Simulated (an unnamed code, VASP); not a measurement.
## One calculation of LiTaO2, two programs

```
Li Ta O
1.0
     3.11772    0.00000    0.00000
     0.00000    3.11772    0.00000
     0.00000    0.00000    8.15846
Li Ta O
2 2 4
Direct
  0.50000 0.50000 0.50000
  0.00000 0.00000 0.50000
  0.50000 0.00000 0.86373
  0.00000 0.50000 0.13627
  0.50000 0.00000 0.62780
  0.00000 0.50000 0.37220
  0.00000 0.50000 0.83703
  0.50000 0.00000 0.16297
```

Change from the starting cell: species swapped into the LiBiO2 type (P4/nmm, No. 129).

Alike in both runs: functional PBE; k mesh 12 × 12 × 6; occupations gaussian, width 0.1 eV; no spin polarisation.

The unnamed code relaxed the structure, and its values are those at the end. VASP's run is a single point on that final structure, the one shown.

```csv
,VASP,unnamed code
version,VASP 6.6.1,unnamed code
potentials or method,"VASP PAW PBE potentials, release 64 (Li_sv, Ta_pv, O), cutoff 750 eV","scalar-relativistic, plane waves, PAW"
valence electrons in the cell,52,56
```

```csv
,VASP,unnamed code,unnamed code less VASP
gap on the k mesh at the Fermi level (eV),none,none,-
pressure (GPa),0.5,0.0,-0.47
rms of the force components (eV/Å),0.030,0.001,-0.0294
```

A gap of «none» marks a metal or a gap that the smearing closes. With one functional, cell and mesh, what is left measures potentials, basis and numerics. VASP's potentials hold 52 valence electrons a cell and the unnamed code's 56, so a difference there can come from the potentials and not from the codes.

Spin-orbit coupling is off throughout.

Run times:

|  | unnamed code | VASP |
| --- | --- | --- |
| wall time | 241 s | not given |
| run on | 1 thread | 1 core |
| processor | Intel Xeon Platinum 8259CL (Skylake/Cascade Lake) | virtual AMD Turin |
| launch command | `dft run input.yaml --threads 1 --pin off --max-ram 2560MiB --backend cpu --events-out ev --progress --plain --runs-dir out` | `mpirun -np 1 vasp_std > vasp.out` |

Each run was timed once on a host shared with other jobs, which can slow it. The unnamed code's time covers its whole relaxation, of 8 steps. The unnamed code was a development build.
